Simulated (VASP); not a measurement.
Crystal: Be3CdO4.

```
CELL_PARAMETERS angstrom
4.54740 0.00000 0.00000
0.00000 4.54740 0.00000
0.00000 0.00000 4.54740
ATOMIC_POSITIONS crystal
Be 0.50000 0.00000 0.00000
Be 0.00000 0.50000 0.00000
Be 0.00000 0.00000 0.50000
Cd 0.00000 0.00000 0.00000
O 0.00000 0.50000 0.50000
O 0.50000 0.00000 0.50000
O 0.50000 0.50000 0.00000
O 0.50000 0.50000 0.50000
```

The cell was generated, and may not be a known phase.

- Program: VASP 6.6.1
- Task: relaxation of cell and atoms
- Functional: PBE
- Potentials or basis: VASP PAW PBE potentials, release 64 (Be, Cd, O)
- Cutoff: 600 eV
- k mesh: 3 × 3 × 3
- Occupations: gaussian, width 0.15 eV
- Spin: no spin polarisation

At the start: pressure -11.5 GPa; volume 11.75 Å³/atom.

Task: Where does the relaxation end?

Result: Over 3 steps the energy falls by 65.1 meV/atom and the volume is 10.17 Å³/atom (-13.5 %); space group Pm-3m (No. 221, to 0.1 Å) before and after.

Step by step:
```tsv
step	energy change (eV)	largest force (eV/Å)	pressure (GPa)	volume (Å³)
1	0.0000	0.0000	-11.55	94.03
2	-0.5098	0.0000	-2.12	82.97
3	-0.5211	0.0000	-0.11	81.37
```

Final structure:
```cif
data_structure
_symmetry_space_group_name_H-M 'P 1'
_symmetry_Int_Tables_number 1
_cell_length_a 4.3333
_cell_length_b 4.3333
_cell_length_c 4.3333
_cell_angle_alpha 90.000
_cell_angle_beta 90.000
_cell_angle_gamma 90.000
_cell_volume 81.37
loop_
_atom_site_label
_atom_site_type_symbol
_atom_site_fract_x
_atom_site_fract_y
_atom_site_fract_z
_atom_site_occupancy
Be1 Be 0.50000 0.00000 0.00000 1
Be2 Be 0.00000 0.50000 0.00000 1
Be3 Be 0.00000 0.00000 0.50000 1
Cd1 Cd 0.00000 0.00000 0.00000 1
O1 O 0.00000 0.50000 0.50000 1
O2 O 0.50000 0.00000 0.50000 1
O3 O 0.50000 0.50000 0.00000 1
O4 O 0.50000 0.50000 0.50000 1
```

Caveat: the k points lie up to 0.48 Å⁻¹ apart in the final cell, too coarse for converged energies and pressures of a metal.

Time and hardware: the PBE cell relaxation behind this (8 atoms in its input) took 55 s of wall time on one MPI rank of Intel Xeon 8481C. The command was `mpirun -np 1 vasp_std > vasp.out`. The host was shared with other jobs, which can slow a run.
